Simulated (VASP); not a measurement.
# Cr (Im-3m) in VASP: single point with PBE

Aim: the single point of Cr with PBE.

Everything below comes from runs of VASP 6.6.1. Logs are shortened: lines on timing, memory, paths and dates and some standing lists are left out, and cuts for length are marked.

## (1) The cell of the first run

The structure is cubic, space group Im-3m (No. 229). Conventional cell: a = 2.848 Å, b = 2.848 Å, c = 2.848 Å, α = 90.00°, β = 90.00°, γ = 90.00°. Cr (site symmetry m-3m) has 14 Cr at 2.47 to 2.85 Å within 3.3 Å.

## (2) Single point, PBE, collinear spin, ferromagnetic start

The input, INCAR:

```
SYSTEM = Cr
PREC = Accurate
ENCUT = 520
EDIFF = 1E-6
ISMEAR = -1
SIGMA = 0.05
LREAL = .FALSE.
LASPH = .TRUE.
NELM = 150
ALGO = Normal
ISIF = 2
LWAVE = .FALSE.
LCHARG = .FALSE.
ISPIN = 2
MAGMOM = 2 2
LORBIT = 11
LMAXMIX = 4
GGA = PE
NBANDS = 23
```

The input, KPOINTS:

```
regular mesh
0
G
  14 14 8
  0 0 0
```

The input, POSCAR:

```
Cr
1.0
   -1.4242209437      1.4242209437      1.4242209437
    1.4242209437     -1.4242209437      1.4242209437
    2.8484418873      2.8484418873      0.0000000000
Cr
2
Direct
    0.0000000000      0.0000000000      0.0000000000
    0.5000000000      0.5000000000      0.5000000000
```

Potentials or basis: VASP PAW PBE potentials, release 64 (Cr_pv).

Run with:

```console
$ cat potpaw_PBE.64/Cr_pv/POTCAR > POTCAR
$ mpirun -np 1 vasp_std > vasp.out
```

OUTCAR:

```text
SYSTEM = Cr
   PREC = Accurate
   ENCUT = 520
   EDIFF = 1E-6
   ISMEAR = -1
   LREAL = .FALSE.
   LASPH = .TRUE.
   NELM = 150
   ISIF = 2
   ISPIN = 2
   LORBIT = 11
   GGA = PE

 ion  position               nearest neighbor table
   1  0.000  0.000  0.000-   2 2.47   2 2.47   2 2.47   2 2.47   2 2.85   2 2.85   2 2.85   2 2.85

   2  0.500  0.500  0.500-   1 2.47   1 2.47   1 2.47   1 2.47   1 2.85   1 2.85   1 2.85   1 2.85

  LATTYP: Found a base centered orthorhombic cell.
 ALAT       =     2.8484418874
 B/A-ratio  =     1.4142135624
 C/A-ratio  =     1.4142135623

  Lattice vectors:

 A1 = (  -1.4242209437,   1.4242209437,   1.4242209437)
 A2 = (   1.4242209437,  -1.4242209437,   1.4242209437)
 A3 = (   2.8484418873,   2.8484418873,   0.0000000000)

Analysis of symmetry for initial positions (statically):
=====================================================================
 Subroutine PRICEL returns following result:

  LATTYP: Found a body centered cubic cell.
 ALAT       =     2.8484418874

  Lattice vectors:

 A1 = (  -1.4242209437,   1.4242209437,  -1.4242209437)
 A2 = (  -1.4242209437,  -1.4242209437,   1.4242209437)
 A3 = (   1.4242209436,   1.4242209436,   1.4242209437)

   2 primitive cells build up your supercell.

 Routine SETGRP: Setting up the symmetry group for a
 base centered orthorhombic supercell.

 Subroutine GETGRP returns: Found  8 space group operations
 (whereof  8 operations were pure point group operations)
 out of a pool of  8 trial point group operations.

The static configuration has the point symmetry D_2h.

Analysis of symmetry for dynamics (positions and initial velocities):
=====================================================================
 Subroutine PRICEL returns following result:

  LATTYP: Found a body centered cubic cell.
 ALAT       =     2.8484418874

  Lattice vectors:

 A1 = (  -1.4242209437,   1.4242209437,  -1.4242209437)
 A2 = (  -1.4242209437,  -1.4242209437,   1.4242209437)
 A3 = (   1.4242209436,   1.4242209436,   1.4242209437)

   2 primitive cells build up your supercell.

 Routine SETGRP: Setting up the symmetry group for a
 base centered orthorhombic supercell.

 Subroutine GETGRP returns: Found  8 space group operations
 (whereof  8 operations were pure point group operations)
 out of a pool of  8 trial point group operations.

The dynamic configuration has the point symmetry D_2h.

Analysis of structural, dynamic, and magnetic symmetry:
=====================================================================
 Subroutine PRICEL returns following result:

  LATTYP: Found a body centered cubic cell.
 ALAT       =     2.8484418874

  Lattice vectors:

 A1 = (  -1.4242209437,   1.4242209437,  -1.4242209437)
 A2 = (  -1.4242209437,  -1.4242209437,   1.4242209437)
 A3 = (   1.4242209436,   1.4242209436,   1.4242209437)

   2 primitive cells build up your supercell.

 Routine SETGRP: Setting up the symmetry group for a
 base centered orthorhombic supercell.

 Subroutine GETGRP returns: Found  8 space group operations
 (whereof  8 operations were pure point group operations)
 out of a pool of  8 trial point group operations.

The overall configuration has the point symmetry D_2h.

 Subroutine INISYM returns: Found  8 space group operations
 (whereof  8 operations are pure point group operations),
 and found     2 'primitive' translations

----------------------------------------------------------------------------------------

                                     Primitive cell

  volume of cell :      11.5556

  direct lattice vectors                    reciprocal lattice vectors
    -1.424220944  1.424220944 -1.424220944    -0.351069125  0.351069125  0.000000000
    -1.424220944 -1.424220944  1.424220944    -0.351069125 -0.000000000  0.351069125
     1.424220944  1.424220944  1.424220944     0.000000000  0.351069125  0.351069125

  length of vectors
     2.466823036  2.466823036  2.466823036     0.496486717  0.496486717  0.496486717

  position of ions in fractional coordinates (direct lattice)
     0.000000000  0.000000000  0.000000000

  ion indices of the primitive-cell ions
   primitive index   ion index
                 1           1

----------------------------------------------------------------------------------------

 KPOINTS: regular mesh

Automatic generation of k-mesh.
 Grid dimensions read from file:
 generate k-points for:   14   14    8

 Generating k-lattice:

  Cartesian coordinates                     Fractional coordinates (reciprocal lattice)
    -0.012538183  0.012538183  0.025076366     0.071428571  0.000000000  0.000000000
     0.012538183 -0.012538183  0.025076366     0.000000000  0.071428571  0.000000000
     0.021941820  0.021941820  0.000000000     0.000000000  0.000000000  0.125000000

  Length of vectors
     0.030712151  0.030712151  0.031030420

  Shift w.r.t. Gamma in fractional coordinates (k-lattice)
     0.000000000  0.000000000  0.000000000

 Subroutine IBZKPT returns following result:
 ===========================================

 Found    285 irreducible k-points:

 Following reciprocal coordinates:
            Coordinates               Weight
  0.000000  0.000000  0.000000      1.000000
  0.071429  0.000000  0.000000      4.000000
  0.142857  0.000000  0.000000      4.000000
  0.214286  0.000000  0.000000      4.000000
  0.285714  0.000000  0.000000      4.000000
  0.357143  0.000000  0.000000      4.000000
[... 16 lines left out ...]
  0.214286  0.142857  0.000000      4.000000
  0.285714  0.142857  0.000000      4.000000
 [... further k-points ...]
   k-points           NKPTS =    285   k-points in BZ     NKDIM =    285   number of bands    NBANDS=     23
   number of dos      NEDOS =    301   number of ions     NIONS =      2
   total plane-waves  NPLWV =   9720
   dimension x,y,z NGX =    18 NGY =   18 NGZ =   30
   dimension x,y,z NGXF=    36 NGYF=   36 NGZF=   60
   ions per type =               2
   NGX,Y,Z   is equivalent  to a cutoff of  12.13, 12.13, 12.38 a.u.
   NGXF,Y,Z  is equivalent  to a cutoff of  24.26, 24.26, 24.76 a.u.
 SYSTEM =  Cr
   PREC   = accura    normal or accurate (medium, high low for compatibility)
   ISTART =      0    job   : 0-new  1-cont  2-samecut
   ICHARG =      2    charge: 1-file 2-atom 10-const
   ISPIN  =      2    spin polarized calculation?
   LNONCOLLINEAR =      F non collinear calculations
   LSORBIT =      F    spin-orbit coupling
   LASPH  =      T    aspherical Exc in radial PAW
   ENCUT  =  520.0 eV  38.22 Ry    6.18 a.u.   4.59  4.59  7.49*2*pi/ulx,y,z
   NELM   =    150;   NELMIN=  2; NELMDL= -5     # of ELM steps
   EDIFF  = 0.1E-05   stopping-criterion for ELM
   LREAL  =      F    real-space projection
   EDIFFG = 0.1E-04   stopping-criterion for IOM
   NSW    =      0    number of steps for IOM
   IBRION =     -1    ionic relax: 0-MD 1-quasi-New 2-CG
   NFREE  =      0    steps in history (QN), initial steepest desc. (CG)
   ISIF   =      2    stress and relaxation
   ISYM   =      2    0-nonsym 1-usesym 2-fastsym
   POTIM  = 0.5000    time-step for ionic-motion
   TEBEG  =    0.0;   TEEND  =   0.0 temperature during run
   PSTRESS=    0.0 pullay stress
   NELECT =      24.0000    total number of electrons
   NUPDOWN=      -1.0000    fix difference up-down
   EMIN   =  10.00;   EMAX   =-10.00  energy-range for DOS
   EFERMI =   0.00;   METHOD = LEGACY
   ISMEAR =    -1;   SIGMA  =   0.05  broadening in eV -4-tet -1-fermi 0-gaus
   EFERMI_NEDOS =   21; number of points for ismear=-14 and -15
   IALGO  =     38    algorithm
   IMIX   =      4    mixing-type and parameters
     AMIX     =   0.40;   BMIX     =  1.00
     AMIX_MAG =   1.60;   BMIX_MAG =  1.00
  volume/ion in A,a.u.               =      11.56        77.98
  Fermi-wavevector in a.u.,A,eV,Ry     =   1.657822  3.132829 37.393892  2.748374
  Thomas-Fermi vector in A             =   2.745509
   LORBIT       =     11    0 simple, 1 ext, 2 COOP (PROOUT), +10 PAW based schemes
   GGA     = PE    functional components
   LHFCALC =     F    Hartree Fock is set to
   AEXX    =    0.0000 exact exchange contribution
   IVDW    =     0    specifies the selected vdW correction
   LEPSILON=     F    determine dielectric tensor
   LRPA    =     F    only Hartree local field effects (RPA)
 spin polarized calculation
  energy-cutoff  :      520.00
  volume of cell :       23.11
 maximum number of plane-waves:       637
   NGX =  9   NGY =  9   NGZ = 15

 number of electron      23.9999990 magnetization      -0.0009996

 number of electron      23.9999990 magnetization       0.0001185

 Free energy of the ion-electron system (eV)
  ---------------------------------------------------
  ext. energy  EPLUGINS =         0.00000000
  ---------------------------------------------------
  free energy    TOTEN  =       -19.03373481 eV

  energy without entropy =      -19.01905861  energy(sigma->0) =      -19.02639671

 E-fermi :  11.0195     XC(G=0): -13.6713

 val. band max:       11.0176397828   @ k =   0.5000   0.4286   0.3750
 cond. band min:      11.0220319517   @ k =   0.0714   0.0714   0.0000
 fundamental gap:      0.0043921689
 Fermi energy:        11.0195478629

 spin component 1

 k-point     1 :       0.0000    0.0000    0.0000
  band No.  band energies     occupation
      1     -32.6679      1.00000
      2     -32.0478      1.00000
      3     -31.7690      1.00000
      4     -31.7628      1.00000
      5     -31.7599      1.00000
      6     -31.7535      1.00000
[... 613 lines left out ...]
     22      22.3403      0.00000
     23      25.5588      0.00000

 [... further k-points ...]

 spin component 2

 k-point     1 :       0.0000    0.0000    0.0000
  band No.  band energies     occupation
      1     -32.6678      1.00000
      2     -32.0477      1.00000
      3     -31.7689      1.00000
      4     -31.7627      1.00000
      5     -31.7599      1.00000
      6     -31.7535      1.00000
[... 613 lines left out ...]
     22      22.3403      0.00000
     23      25.5588      0.00000

 [... further k-points ...]

------------------------ aborting loop because EDIFF is reached ----------------------------------------

  FORCE on cell =-STRESS in cart. coord.  units (eV):
  Direction    XX          YY          ZZ          XY          YZ          ZX
  --------------------------------------------------------------------------------------
  -------------------------------------------------------------------------------------
  Total       -0.0575484     -0.0575484     -0.1423801     -0.0241121      0.0000000      0.0000000
  in kB       -3.9895283     -3.9895283     -9.8704714     -1.6715649      0.0000000      0.0000000
  external PRESSURE =      -5.9498427 kB  Pullay stress =       0.0000000 kB

 VOLUME and BASIS-vectors are now :
 -----------------------------------------------------------------------------
  energy-cutoff  :      520.00
  volume of cell :       23.11
      direct lattice vectors                 reciprocal lattice vectors
    -1.424220944  1.424220944  1.424220944    -0.175534562  0.175534562  0.351069125
     1.424220944 -1.424220944  1.424220944     0.175534562 -0.175534562  0.351069125
     2.848441887  2.848441887  0.000000000     0.175534562  0.175534562  0.000000000

 POSITION                                       TOTAL-FORCE (eV/Angst)
 -----------------------------------------------------------------------------------
      0.00000      0.00000      0.00000         0.000000      0.000000     -0.000000
      1.42422      1.42422      1.42422        -0.000000     -0.000000      0.000000
 -----------------------------------------------------------------------------------
    total drift:                               -0.000000      0.000000     -0.000000

  FREE ENERGIE OF THE ION-ELECTRON SYSTEM (eV)
  ---------------------------------------------------
  free  energy   TOTEN  =       -19.0337348122 eV

  energy  without entropy=      -19.0190586141  energy(sigma->0) =      -19.02639671

 total charge

# of ion       s       p       d       tot
------------------------------------------
    1        0.440   6.405   4.212  11.057
    2        0.440   6.405   4.212  11.057
--------------------------------------------------
tot          0.881  12.810   8.423  22.115

 magnetization (x)

# of ion       s       p       d       tot
------------------------------------------
    1       -0.000  -0.000   0.000   0.000
    2       -0.000  -0.000   0.000   0.000
--------------------------------------------------
tot         -0.000  -0.000   0.000   0.000
```

Run time: 2.7 min. Hardware: 1 thread of AMD EPYC 7R13 (Zen 3), shared host; peak memory 0.26 GiB.

Results:

```yaml
Free_energy: -19.0337 eV
Pressure: -0.6 GPa
Band_gap_on_the_k_mesh: zero (filled and empty bands overlap)
Net_moment: 0.00 μB per cell
Valence_electrons_inside_the_program's_atomic_spheres: Cr 11.06
```

Stress tensor (GPa, compression positive):
```
-0.40 -0.17  0.00
-0.17 -0.40  0.00
 0.00  0.00 -0.99
```

Levels at points of the mesh, in eV from the Fermi level:
Spin up:
```csv
k point,band 10,band 11,band 12,band 13,band 14,band 15
"(0.00, 0.00, 0.00)",-0.97,-0.96,-0.96,1.06,1.09,1.09
"(0.50, 0.00, 0.00)",-2.44,-1.68,-1.68,0.88,0.88,1.56
"(0.50, 0.50, 0.00)",-2.50,1.06,1.09,1.43,2.39,2.39
"(0.00, 0.00, 0.50)",-1.79,-1.27,-1.27,0.70,0.70,0.76
"(0.50, 0.00, 0.50)",-2.51,1.06,1.06,1.09,1.09,1.43
"(0.50, 0.50, 0.50)",-2.84,-0.54,-0.54,0.33,0.33,2.58
```
Spin down:
```
           k point  band 8  band 9  band 10  band 11  band 12  band 13  band 14  band 15  band 16  band 17
(0.00, 0.00, 0.00)   -4.48   -2.51    -0.97    -0.96    -0.96     1.06     1.09     1.09     1.09     1.43
(0.50, 0.00, 0.00)   -3.38   -2.44    -2.44    -1.68    -1.68     0.88     0.88     1.57     1.57     4.45
(0.50, 0.50, 0.00)   -4.36   -4.36    -2.50     1.06     1.09     1.43     2.39     2.39     2.39     2.78
(0.00, 0.00, 0.50)   -5.60   -1.79    -1.79    -1.27    -1.27     0.70     0.70     0.76     0.76     1.20
(0.50, 0.00, 0.50)   -4.48   -2.51    -2.51     1.06     1.06     1.09     1.09     1.43     1.43     2.78
(0.50, 0.50, 0.50)   -3.56   -2.84    -2.84    -0.54    -0.54     0.33     0.33     2.58     2.58     6.71
```

Caveat: an empty level that is flat over the whole mesh can mark a ghost state of the potentials, or a narrow d or f band; the moments typed at the start vanished in this run.
